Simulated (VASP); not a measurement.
A run of VASP 6.6.1:

The input INCAR:

```
SYSTEM = Al
PREC = Accurate ; ENCUT = 400
EDIFF = 1E-6 ; ISMEAR = 1
SIGMA = 0.1 ; LREAL = .FALSE.
LASPH = .TRUE. ; NELM = 120
ALGO = Normal ; ISIF = 2
LWAVE = .FALSE. ; LCHARG = .TRUE.
GGA = PS ; LELF = .TRUE.
LVHAR = .TRUE. ; NBANDS = 14
GGA_COMPAT = .FALSE. ; NELMDL = -8
```

File KPOINTS:

```
Automatic mesh
0
G
  11 11 1
  0 0 0
```

The input POSCAR:

```
Al
1.0
    2.8637824638      0.0000000000      0.0000000000
    1.4318912319      2.4801083646      0.0000000000
    0.0000000000      0.0000000000     23.5148057707
Al
4
Direct
    0.0000000000      0.0000000000      0.1063160000
    0.3333333300      0.3333333300      0.2057541400
    0.6661921800      0.6667211600      0.3023399700
   -0.0003256000     -0.0000773000      0.3996360600
```

Potentials or basis: VASP PAW PBE potentials, release 64 (Al).

Command:

```bash
$ cat potpaw_PBE.64/Al/POTCAR > POTCAR
$ mpirun -np 1 vasp_std > vasp.out
```

Hardware: 1 thread of Intel(R) Xeon(R) Processor (Emerald Rapids), on a shared host.

Q: Estimate the wall time of this run.

A: It took 3.1 min on 1 thread of Intel(R) Xeon(R) Processor (Emerald Rapids) (shared host), peak memory 0.27 GiB. Counts: scf iterations 27, k points 61.
